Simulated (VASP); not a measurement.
# Mo in VASP: single point with PBE

Aim: the single point of Mo with PBE.

All numbers are computed with VASP 6.6.1; they aren't measurements. Logs are shortened: lines on timing, memory, paths and dates and some standing lists are left out, and cuts for length are marked.

## (1) The cell of the first run

The cell holds a slab with vacuum, 4 atoms: a = 3.064 Å, b = 3.064 Å, c = 25.657 Å, α = 90.00°, β = 90.00°, γ = 90.00°.

## (2) Single point, PBE

File INCAR:

```
SYSTEM = Mo
ALGO = Normal ; DIPOL = 0.5 0.5 0.658
EDIFF = 1E-6 ; ENCUT = 400
GGA = PE ; GGA_COMPAT = .FALSE.
IDIPOL = 3 ; ISIF = 2
ISMEAR = 1 ; LASPH = .TRUE.
LCHARG = .FALSE. ; LDIPOL = .TRUE.
LREAL = .FALSE. ; LWAVE = .FALSE.
NBANDS = 36 ; NELM = 120
NELMDL = -8 ; PREC = Accurate
SIGMA = 0.1
```

File KPOINTS:

```
k-points
0
G
  12 12 1
  0 0 0
```

File POSCAR:

```
Mo
1.0
    3.0636050654      0.0000000000      0.0000000000
    0.0000000000      3.0636050654      0.0000000000
    0.0000000000      0.0000000000     25.6574416571
Mo
4
Direct
    0.0000000000      0.0000000000      0.5679675721
    0.5000000000      0.5000000000      0.6243716801
    1.0000000000      0.0000000000      0.6910494776
    0.5000000000      0.5000000000      0.7474462509
```

Potentials or basis: VASP PAW PBE potentials, release 64 (Mo_sv).

Started as:

```bash
$ cat potpaw_PBE.64/Mo_sv/POTCAR > POTCAR
$ mpirun -np 1 vasp_std > vasp.out
```

OUTCAR:

```text
SYSTEM = Mo
   EDIFF = 1E-6
   ENCUT = 400
   GGA = PE
   ISIF = 2
   ISMEAR = 1
   LASPH = .TRUE.
   LREAL = .FALSE.
   NELM = 120
   NELMDL = -8
   PREC = Accurate

 ion  position               nearest neighbor table
   1  0.000  0.000  0.568-   2 2.61   2 2.61   2 2.61   2 2.61   3 3.16
   2  0.500  0.500  0.624-   1 2.61   1 2.61   1 2.61   1 2.61   3 2.76   3 2.76   3 2.76   3 2.76
                             4 3.16
   3  0.000  0.000  0.691-   4 2.61   4 2.61   4 2.61   4 2.61   2 2.76   2 2.76   2 2.76   2 2.76
                             1 3.16
   4  0.500  0.500  0.747-   3 2.61   3 2.61   3 2.61   3 2.61   2 3.16

  LATTYP: Found a simple tetragonal cell.
 ALAT       =     3.0636050654
 C/A-ratio  =     8.3749181469

  Lattice vectors:

 A1 = (   3.0636050654,   0.0000000000,   0.0000000000)
 A2 = (   0.0000000000,   3.0636050654,   0.0000000000)
 A3 = (   0.0000000000,   0.0000000000,  25.6574416571)

Analysis of symmetry for initial positions (statically):
=====================================================================
 Subroutine PRICEL returns:
 Original cell was already a primitive cell.

 Routine SETGRP: Setting up the symmetry group for a
 simple tetragonal supercell.

 Subroutine GETGRP returns: Found 16 space group operations
 (whereof  8 operations were pure point group operations)
 out of a pool of 16 trial point group operations.

The static configuration has the point symmetry C_4v.
 The point group associated with its full space group is D_4h.

Analysis of symmetry for dynamics (positions and initial velocities):
=====================================================================
 Subroutine PRICEL returns:
 Original cell was already a primitive cell.

 Routine SETGRP: Setting up the symmetry group for a
 simple tetragonal supercell.

 Subroutine GETGRP returns: Found 16 space group operations
 (whereof  8 operations were pure point group operations)
 out of a pool of 16 trial point group operations.

The dynamic configuration has the point symmetry C_4v.
 The point group associated with its full space group is D_4h.

 Subroutine INISYM returns: Found 16 space group operations
 (whereof  8 operations are pure point group operations),
 and found     1 'primitive' translations

----------------------------------------------------------------------------------------

                                     Primitive cell

  volume of cell :     240.8124

  direct lattice vectors                    reciprocal lattice vectors
[... 98 lines left out ...]
   ISYM   =      2    0-nonsym 1-usesym 2-fastsym
   POTIM  = 0.5000    time-step for ionic-motion
   TEBEG  =    0.0;   TEEND  =   0.0 temperature during run
   PSTRESS=    0.0 pullay stress
   NELECT =      56.0000    total number of electrons
   NUPDOWN=      -1.0000    fix difference up-down
   EMIN   =  10.00;   EMAX   =-10.00  energy-range for DOS
   EFERMI =   0.00;   METHOD = LEGACY
   ISMEAR =     1;   SIGMA  =   0.10  broadening in eV -4-tet -1-fermi 0-gaus
   EFERMI_NEDOS =   21; number of points for ismear=-14 and -15
   IALGO  =     38    algorithm
   IMIX   =      4    mixing-type and parameters
     AMIX     =   0.40;   BMIX     =  1.00
     AMIX_MAG =   1.60;   BMIX_MAG =  1.00
  volume/ion in A,a.u.               =      60.20       406.27
  Fermi-wavevector in a.u.,A,eV,Ry     =   1.006726  1.902436 13.789462  1.013497
  Thomas-Fermi vector in A             =   2.139486
   LORBIT       =      0    0 simple, 1 ext, 2 COOP (PROOUT), +10 PAW based schemes
   GGA     = PE    functional components
   LHFCALC =     F    Hartree Fock is set to
   AEXX    =    0.0000 exact exchange contribution
   IVDW    =     0    specifies the selected vdW correction
   LEPSILON=     F    determine dielectric tensor
   LRPA    =     F    only Hartree local field effects (RPA)
 non-spin polarized calculation
 Methfessel and Paxton  Order N= 1 SIGMA  =   0.10
  energy-cutoff  :      400.00
  volume of cell :      240.81
 maximum number of plane-waves:      4408
 NGX is ok and might be reduce to    20

 number of electron      56.0000017 magnetization

 dipolmoment           0.000000      0.000000      0.002160 electrons x Angstroem

 Free energy of the ion-electron system (eV)
  ---------------------------------------------------
  ext. energy  EPLUGINS =         0.00000000
  ---------------------------------------------------
  free energy    TOTEN  =       -39.81488147 eV

  energy without entropy =      -39.81502482  energy(sigma->0) =      -39.81492925

 E-fermi :   0.3980     XC(G=0):  -4.2954

 val. band max:        0.3938922494   @ k =   0.3333   0.0000   0.0000
 cond. band min:       0.4012327766   @ k =   0.0833   0.0000   0.0000
 fundamental gap:      0.0073405272
 Fermi energy:         0.3979727326

 k-point     1 :       0.0000    0.0000    0.0000
  band No.  band energies     occupation
      1     -60.4785      2.00000
      2     -60.3170      2.00000
      3     -59.9592      2.00000
      4     -59.9172      2.00000
      5     -34.8225      2.00000
      6     -34.6528      2.00000
[... 925 lines left out ...]
     35       3.3673      0.00000
     36       3.5761      0.00000

 [... further k-points ...]

------------------------ aborting loop because EDIFF is reached ----------------------------------------

 vacuum level on the upper side and lower side of the slab       (xc-potential included)         0.011        -0.030

  FORCE on cell =-STRESS in cart. coord.  units (eV):
  Direction    XX          YY          ZZ          XY          YZ          ZX
  --------------------------------------------------------------------------------------
  -------------------------------------------------------------------------------------
  Total        0.8220737      0.8220737     -0.2281180      0.0000000      0.0000000      0.0000000
  in kB        5.4694346      5.4694346     -1.5177183      0.0000000      0.0000000      0.0000000
  external PRESSURE =       3.1403836 kB  Pullay stress =       0.0000000 kB

 VOLUME and BASIS-vectors are now :
 -----------------------------------------------------------------------------
  energy-cutoff  :      400.00
  volume of cell :      240.81
      direct lattice vectors                 reciprocal lattice vectors
     3.063605065  0.000000000  0.000000000     0.326412830  0.000000000  0.000000000
     0.000000000  3.063605065  0.000000000     0.000000000  0.326412830  0.000000000
     0.000000000  0.000000000 25.657441657     0.000000000  0.000000000  0.038975047

 POSITION                                       TOTAL-FORCE (eV/Angst)
 -----------------------------------------------------------------------------------
      0.00000      0.00000     14.57259         0.000000     -0.000000     -0.048343
      1.53180      1.53180     16.01978         0.000000      0.000000      0.014338
      0.00000      0.00000     17.73056         0.000000     -0.000000     -0.014338
      1.53180      1.53180     19.17756         0.000000      0.000000      0.048343
 -----------------------------------------------------------------------------------
    total drift:                               -0.000000     -0.000000      0.648019

  FREE ENERGIE OF THE ION-ELECTRON SYSTEM (eV)
  ---------------------------------------------------
  free  energy   TOTEN  =       -39.8148814720 eV

  energy  without entropy=      -39.8150248186  energy(sigma->0) =      -39.81492925

 vacuum level on the upper side and lower side of the slab         4.237         4.199
```

OSZICAR:

```text
N       E                     dE             d eps       ncg     rms          rms(c)
DAV:   1     0.409114494036E+03    0.40911E+03   -0.33182E+04  2960   0.110E+03
DAV:   2    -0.288831758869E+02   -0.43800E+03   -0.42922E+03  2408   0.352E+02
DAV:   3    -0.433965309911E+02   -0.14513E+02   -0.13812E+02  2420   0.535E+01
[... 21 lines left out ...]
DAV:  25    -0.398148707716E+02   -0.75366E-05   -0.33724E-07  1384   0.336E-03    0.638E-04
DAV:  26    -0.398148776782E+02   -0.69066E-05   -0.25620E-07  1272   0.199E-03    0.523E-04
DAV:  27    -0.398148792448E+02   -0.15666E-05   -0.29738E-08  1152   0.808E-04    0.400E-04
DAV:  28    -0.398148806013E+02   -0.13565E-05   -0.22821E-08  1116   0.595E-04    0.113E-04
DAV:  29    -0.398148814720E+02   -0.87069E-06   -0.82096E-09  1056   0.376E-04
   1 F= -.39814881E+02 E0= -.39814929E+02  d E =0.143347E-03
```

stdout:

```text
POSCAR found type information on POSCAR Mo
 POSCAR found :  1 types and       4 ions
 scaLAPACK will be used
 LDA part: xc-table for (Slater+PW92), standard interpolation
 POSCAR, INCAR and KPOINTS ok, starting setup
 FFT: planning ... GRIDC
 FFT: planning ... GRID_SOFT
 FFT: planning ... GRID
 WAVECAR not read
 entering main loop
```

It took 6.5 min on 1 thread of Intel Xeon 8481C, shared host; peak memory 0.31 GiB.

What came out:

| Property | Result |
| --- | --- |
| Free energy | -39.8149 eV |
| Largest force | 0.048 eV/Å |
| Band gap on the k mesh | zero (bands 28 and 29 overlap by 2.19 eV) |

Forces in eV/Å, atoms in the order of the input:
```
Mo   0.000  0.000 -0.048
Mo   0.000  0.000  0.014
Mo   0.000  0.000 -0.014
Mo   0.000  0.000  0.048
```
